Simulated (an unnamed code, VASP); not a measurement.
**Two plane-wave programs on TaN**

INCAR

```
PREC = Accurate
ENCUT = 520
EDIFF = 1E-8
ISMEAR = -1
SIGMA = 0.02
LREAL = False
LASPH = True
NELM = 80
ALGO = Normal
ISIF = 2
LWAVE = False
LCHARG = False
LEFG = True
NBANDS = 15
```

KPOINTS

```
regular mesh
0
Gamma
  12 12 10
```

Contents of POSCAR:

```
TaN
1.0
    2.9379988584      0.0146899943      0.0146899943
   -1.4562775210      2.5370366506      0.0053769111
    0.0144150000      0.0144150000      2.8830000000
Ta N
1 1
Direct
    0.3333333333      0.6666666667      0.5000000000
    0.0000000000      0.0000000000      0.0000000000
```

Input for the unnamed code:

```yaml
crystal:
  lattice:
    - [2.9379988584, 0.0146899943, 0.0146899943]
    - [-1.456277521, 2.5370366506, 0.0053769111]
    - [0.014415, 0.014415, 2.883]
  atoms:
    - { symbol: Ta, position: [0.3333333333, 0.6666666667, 0.5] }
    - { symbol: "N", position: [0.0, 0.0, 0.0] }
kpoints:
  mp_grid: { grid: [12, 12, 10] }
scf:
  occupations: { method: fermi_dirac, width: 0.02 }
hamiltonian:
  xc: lda
  pseudopotentials: { kind: paw }
output:
  forces: true
  stress: true
  eigenvalues: true
  efg: { contact_densities: true }
```

Change from the starting cell: equal xy, yz and zx shear strains of +1 %, PAW files.

Alike in both runs: task electric field gradients; functional LDA; k mesh 12 × 12 × 10; occupations fermi-dirac, width 0.02 eV; no spin polarisation.

|  | VASP | unnamed code |
| --- | --- | --- |
| version | VASP 6.6.1 | unnamed code |
| potentials or method | VASP PAW LDA potentials, release 64 (Ta_pv, N) | PAW with the unnamed code's default frozen-core files, scalar-relativistic |
| plane-wave cutoff (eV) | 520 | 420 |
| valence electrons in the cell | 16 | 18 |

|  | VASP | unnamed code | unnamed code less VASP |
| --- | --- | --- | --- |
| pressure (GPa) | -9.7 | -11.5 | -1.77 |
| traceless stress, the component that is largest in VASP (GPa) | -2.37 | -2.34 | +0.030 |
| rms of the force components (eV/Å) | 0.005 | 0.004 | -0.0011 |
| size of Vzz on the site where it differs most (V/Å²) | 44.2 | 66.8 | +22.58 |

LDA's correlation is that of Perdew and Zunger in VASP and of Perdew and Wang (1992) in the unnamed code. Atom by atom the forces differ by 0.001 eV/Å (rms over components). VASP's potentials hold 16 valence electrons a cell and the unnamed code's 18, so a difference there can come from the potentials and not from the codes.

Neither program's run includes spin-orbit coupling.

Time and hardware:

- unnamed code: 14 s of wall time on 1 thread of an Arm Neoverse V2, started by `dft run input.yaml --threads 1 --pin off --max-ram 3072MiB --backend cpu --events-out ev --progress --plain --runs-dir out`.

Each run was timed once on a shared host, so it is rough. A time includes anything else that the run computed. The unnamed code was a development build.
